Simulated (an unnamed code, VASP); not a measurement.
One calculation of Gd, two programs

```
CELL_PARAMETERS angstrom
0.00000 2.55087 2.55087
2.55087 0.00000 2.55087
2.55087 2.55087 0.00000
ATOMIC_POSITIONS crystal
Gd 0.00000 0.00000 0.00000
```

Alike in both runs: task single point; functional LDA; k mesh 10 × 10 × 10; occupations fermi-dirac, width 0.15 eV; collinear spin.

|  | VASP | unnamed code |
| --- | --- | --- |
| version | VASP 6.6.1 | unnamed code |
| potentials or method | VASP PAW PBE potentials, release 64 (Gd), cutoff 520 eV | plane waves, PAW |
| valence electrons in the cell | 18 | 18 |

|  | VASP | unnamed code | unnamed code less VASP |
| --- | --- | --- | --- |
| pressure (GPa) | -3.4 | -3.6 | -0.13 |
| net moment per atom (μB) | 7.21 | 7.30 | +0.087 |
| size of the moment on the site where the two differ most (μB) | 6.80 | 7.12 | +0.324 |

VASP's potentials were made for PBE, not for LDA. LDA's correlation is that of Perdew and Zunger in VASP and of Perdew and Wang (1992) in the unnamed code. Site moments also hang on the region over which each program counts them.

Spin-orbit coupling is off throughout.
